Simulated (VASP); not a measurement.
A run of VASP 6.6.1 is set up as follows.

Contents of INCAR:

```
SYSTEM = Si
PREC = Accurate
ENCUT = 520
EDIFF = 1E-5
ISMEAR = -1
SIGMA = 0.02
LREAL = Auto
LASPH = .TRUE.
NELM = 100
ALGO = Normal
ISIF = 2
LWAVE = .FALSE.
LCHARG = .FALSE.
GGA = PE
IVDW = 12
IBRION = 0
NSW = 40
POTIM = 3.0
TEBEG = 2100.0
TEEND = 2100.0
ISYM = 0
NELMIN = 4
RANDOM_SEED = 730721 0 0
MDALGO = 2
SMASS = 0
```

KPOINTS

```
Automatic mesh
0
G
  2 2 2
  0 0 0
```

The input POSCAR:

```
Si
1.0
    0.0000000000      5.4300000000      5.4300000000
    5.4300000000      0.0000000000      5.4300000000
    5.4300000000      5.4300000000      0.0000000000
Si
17
Direct
   -0.0783731100      0.1091757500     -0.0612053100
   -0.0979005900      0.2696401300      0.1808541600
    0.0064711500      0.0097861900      0.4458354900
    0.0489008300      0.2516367200      0.4903715700
    0.0033080000      0.5983255600     -0.0422500400
    0.1189801100      0.7548114700      0.0684112300
   -0.0840691400      0.6128605400      0.4255785100
    0.0955057300      0.6306448200      0.5942541600
    0.4822184800      0.0718011600     -0.0854333500
    0.5537716900      0.1605981100      0.1186294100
    0.4236683500      0.1147489800      0.4724678700
    0.6294494900      0.2346295300      0.5320808800
    0.4506122300      0.5581449800     -0.0189791100
    0.6267274400      0.6769964200      0.0843773200
    0.4642341500      0.6054447600      0.4358255500
    0.5476235600      0.7104402500      0.6374855100
    0.1777319200      0.2663984400      0.8428467000
```

Potentials or basis: VASP PAW PBE potentials, release 64 (Si).

Run with:

```bash
$ cat potpaw_PBE.64/Si/POTCAR > POTCAR
$ mpirun -np 1 vasp_std > vasp.out
```

Problem. What does it give for the dispersion energy per atom?

Solution. -0.336 eV.

Step by step:
```tsv
step	potential energy change (eV)	largest force (eV/Å)	pressure (GPa)	volume (Å³)	temperature (K)
1	0.0000	3.8700	0.66	320.21	2128
2	-0.1495	3.4614	0.77	320.21	2168
3	-0.1240	2.8400	1.05	320.21	2151
4	0.1246	2.5330	1.57	320.21	2027
5	0.5607	3.5015	2.31	320.21	1818
6	1.0518	4.1895	3.09	320.21	1589
7	1.4106	5.1924	3.71	320.21	1431
8	1.4883	5.8324	3.96	320.21	1416
9	1.2623	5.6613	3.81	320.21	1556
10	0.8463	4.7265	3.37	320.21	1801
11	0.4049	4.6227	2.88	320.21	2073
12	0.0579	4.7893	2.51	320.21	2311
13	-0.1482	4.6352	2.34	320.21	2483
14	-0.2146	4.2362	2.37	320.21	2579
15	-0.1582	3.6309	2.59	320.21	2603
16	0.0061	2.8360	2.97	320.21	2558
17	0.2666	3.2991	3.49	320.21	2452
18	0.6004	3.6197	4.08	320.21	2300
19	0.9565	3.6239	4.65	320.21	2132
20	1.2644	3.9079	5.04	320.21	1985
21	1.4624	4.5267	5.21	320.21	1894
22	1.5124	4.6022	5.19	320.21	1876
23	1.4246	4.1364	5.00	320.21	1929
24	1.2597	3.3138	4.69	320.21	2021
25	1.1081	2.8269	4.32	320.21	2110
26	1.0373	2.7073	3.91	320.21	2162
27	1.0614	2.6104	3.48	320.21	2168
28	1.1477	2.8909	3.02	320.21	2142
29	1.2442	3.2851	2.50	320.21	2110
30	1.3124	3.3926	1.90	320.21	2089
31	1.3463	3.2122	1.28	320.21	2084
32	1.3563	3.4295	0.66	320.21	2091
33	1.3517	3.9470	0.04	320.21	2105
34	1.3318	4.2091	-0.59	320.21	2127
35	1.2920	4.0990	-1.20	320.21	2156
36	1.2409	3.6933	-1.76	320.21	2191
37	1.1798	3.9899	-2.23	320.21	2225
38	1.1447	3.8366	-2.55	320.21	2245
39	1.1687	3.2396	-2.71	320.21	2231
40	1.2727	3.4750	-2.70	320.21	2177
```

Caveat: the k points lie up to 0.50 Å⁻¹ apart.

The PBE+D3(BJ) dynamics run behind this (17 atoms in its input) took 38 min of wall time on one MPI rank of Intel Xeon Platinum 8488C (Sapphire Rapids). The host was shared with other jobs, which can slow a run.
